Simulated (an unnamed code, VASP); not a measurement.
# Ge in VASP and in the unnamed code

```
Ge
1.0
     3.99467    0.00000    0.00000
    -1.99733    3.45948    0.00000
     0.00000    0.00000    6.60028
Ge
4
Direct
  0.33333 0.66667 0.99997
  0.66667 0.33333 0.49997
  0.33333 0.66667 0.37403
  0.66667 0.33333 0.87403
```

Alike in both runs: functional r2SCAN; k mesh 12 × 12 × 6; occupations gaussian, width 0.01 eV; no spin polarisation.

The unnamed code relaxed the structure, and its values are those at the end. VASP's run is a single point on that final structure, the one shown.

|  | VASP | unnamed code |
| --- | --- | --- |
| version | VASP 6.6.1 | unnamed code |
| potentials or method | VASP PAW PBE potentials, release 64 (Ge_d) | scalar-relativistic, plane waves, PAW |
| plane-wave cutoff (eV) | 550 | 500 |
| valence electrons in the cell | 56 | 56 |

```csv
,VASP,unnamed code,unnamed code less VASP
gap on the k mesh at the Fermi level (eV),0.08,0.10,+0.022
least direct gap on the mesh (eV),0.08,0.10,+0.022
pressure (GPa),0.1,0.0,-0.13
```

VASP's potentials were made for PBE, not for r2SCAN.

Time and hardware:

- unnamed code: 37 s of wall time on 2 threads of an Intel Xeon Platinum 8559C (Emerald Rapids), started by `dft run input.yaml --threads 2 --pin off --max-ram 5120MiB --backend cpu --events-out ev --progress --plain --runs-dir out`.

Each time is that of a single run on a host shared with other jobs, which can slow it. The unnamed code's time covers its whole relaxation, of 4 steps. The unnamed code was a development build.
